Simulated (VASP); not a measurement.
A run of VASP 6.6.1 is set up as follows.

File INCAR:

```
ALGO     = Normal         # electronic algorithm
EDIFF    = 1E-6           # SCF threshold, eV
ENCUT    = 500            # plane-wave cutoff, eV
GGA      = PS             # functional
GGA_COMPAT= F            
ISIF     = 2              # what is computed and relaxed
ISMEAR   = 0              # smearing method
LASPH    = T              # aspherical terms in the spheres
LCHARG   = F              # write CHGCAR
LREAL    = F              # projectors in reciprocal space
LWAVE    = F              # write WAVECAR
NBANDS   = 16             # bands
NELM     = 120            # most SCF steps
PREC     = Accurate       # precision mode
SIGMA    = 0.01           # smearing width, eV
```

Contents of KPOINTS:

```
k-points
0
Gamma
  4 4 4
```

Contents of POSCAR:

```
AlBP2
1.0
    1.7646833262      1.0188403934      5.9504098107
   -1.7646833262      1.0188403934      5.9504098107
    0.0000000000     -2.0376807868      5.9504098107
B Al P
1 1 2
Direct
    0.9979405364     -0.0020594636     -0.0020594636
    0.4987257358      0.4987257358      0.4987257358
    0.3659441995      0.3659441995      0.3659441995
    0.8873895281      0.8873895281      0.8873895281
```

Potentials or basis: VASP PAW PBE potentials, release 64 (B, Al, P).

Run with:

```bash
$ cat potpaw_PBE.64/B/POTCAR potpaw_PBE.64/Al/POTCAR potpaw_PBE.64/P/POTCAR > POTCAR
$ mpirun -np 1 vasp_std > vasp.out
```

What does it give for the pressure?

-0.7 GPa.

What does it give for the largest force?

0.229 eV/Å.

Forces in eV/Å, atoms in the order of the input:
```
B    0.000  0.000  0.075
Al   0.000  0.000 -0.054
P    0.000  0.000 -0.229
P    0.000  0.000  0.207
```

Caveat: the k points lie up to 0.52 Å⁻¹ apart; the PAW data sets were made with another functional, which shifts forces and pressure a little.

The PBEsol single point behind this (4 atoms in its input) took 68 s of wall time on one MPI rank of Intel Xeon 8259CL. The host was shared with other jobs.
